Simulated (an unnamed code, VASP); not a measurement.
# One calculation of SiRu2, two programs

```xyz
6
Lattice="4.5401 0.0000 0.0000 0.0000 4.5401 0.0000 0.0000 0.0000 4.8462" Properties=species:S:1:pos:R:3 pbc="T T T"
Si    2.2700    2.2700    1.2115
Si    2.2700    2.2700    3.6346
Ru    3.4788    3.4788    2.4231
Ru    1.0612    1.0612    2.4231
Ru    1.0612    3.4788    0.0000
Ru    3.4788    1.0612    0.0000
```

Alike in both runs: task single point; functional PBE; k mesh 4 × 4 × 4; occupations gaussian, width 0.1 eV; no spin polarisation.

|  | VASP | unnamed code |
| --- | --- | --- |
| version | VASP 6.6.1 | unnamed code |
| potentials or method | VASP PAW PBE potentials, release 64 (Si, Ru_pv), cutoff 520 eV | scalar-relativistic, plane waves, PAW |
| valence electrons in the cell | 64 | 72 |

VASP gave:

| Property | Result |
| --- | --- |
| gap on the k mesh at the Fermi level (eV) | none |
| pressure (GPa) | 16.9 |
| traceless stress, the component that is largest in VASP (GPa) | 0.68 |
| rms of the force components (eV/Å) | 3.252 |

Estimate the unnamed code's values.

gap on the k mesh at the Fermi level (eV): none; pressure (GPa): 16.1; traceless stress, the component that is largest in VASP (GPa): 0.71; rms of the force components (eV/Å): 3.178.

Atom by atom the forces differ by 0.074 eV/Å (rms over components). A gap of «none» marks a metal or a gap that the smearing closes. VASP's potentials hold 64 valence electrons a cell and the unnamed code's 72, so a difference there can come from the potentials and not from the codes.

Run times:

- unnamed code: 2.8 s of wall time on 1 thread of an Intel Xeon Platinum 8488C (Sapphire Rapids), started by `dft run input.yaml --threads 1 --pin off --max-ram 2560MiB --backend cpu --events-out ev --progress --plain --runs-dir out`.

Each run was timed once on a host shared with other jobs, which can slow it. A run may also have computed things that aren't shown. The unnamed code was a development build. These times show the scale of the cost.
